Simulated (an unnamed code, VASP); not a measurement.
# ZnCd3Se2S2 in VASP and in the unnamed code

```
CELL_PARAMETERS angstrom
0.00000 4.00000 5.67500
4.00000 0.00000 5.67500
4.00000 4.00000 0.00000
ATOMIC_POSITIONS crystal
Zn 0.00000 0.00000 0.00000
Cd 0.75000 0.75000 0.75000
Cd 0.25000 0.25000 0.25000
Cd 0.50000 0.50000 0.50000
Se 0.62500 0.12500 0.87500
Se 0.12500 0.62500 0.37500
S 0.37500 0.87500 0.62500
S 0.87500 0.37500 0.12500
```

Alike in both runs: task relaxation of cell and atoms; functional PBE; k mesh 3 × 3 × 3; occupations gaussian, width 0.15 eV; no spin polarisation.

|  | VASP | unnamed code |
| --- | --- | --- |
| version | VASP 6.6.1 | unnamed code |
| potentials or method | VASP PAW PBE potentials, release 64 (Zn, Cd, Se, S), cutoff 600 eV | scalar-relativistic, plane waves, PAW |
| valence electrons in the cell | 72 | 116 |

|  | VASP | unnamed code | unnamed code less VASP |
| --- | --- | --- | --- |
| gap on the k mesh at the Fermi level, each at its own relaxed structure (eV) | 0.80 | 0.81 | +0.011 |
| relaxed volume (Å³/atom) | 26.30 | 26.18 | -0.121 |
| relaxed cell length with the largest relative difference (Å) | 7.275 | 7.260 | -0.0156 |

VASP's potentials hold 72 valence electrons a cell and the unnamed code's 116, so a difference there can come from the potentials and not from the codes.

Noted on VASP's run: the volume moved by over 15 %.

How long it took:

|  | VASP | unnamed code |
| --- | --- | --- |
| wall time | not given | 29 s |
| run on | 1 core | 1 thread |
| processor | Intel Xeon 6975P-C | Intel Xeon 6975P-C (Granite Rapids) |
| launch command | `mpirun -np 1 vasp_std > vasp.out` | `dft run input.yaml --threads 1 --pin off --max-ram 2560MiB --backend cpu --events-out ev --progress --plain --runs-dir out` |

Each run was timed once on a host shared with other jobs, which can slow it. The unnamed code's time covers its whole relaxation, of 5 steps. The unnamed code was a development build. These times show the scale of the cost.
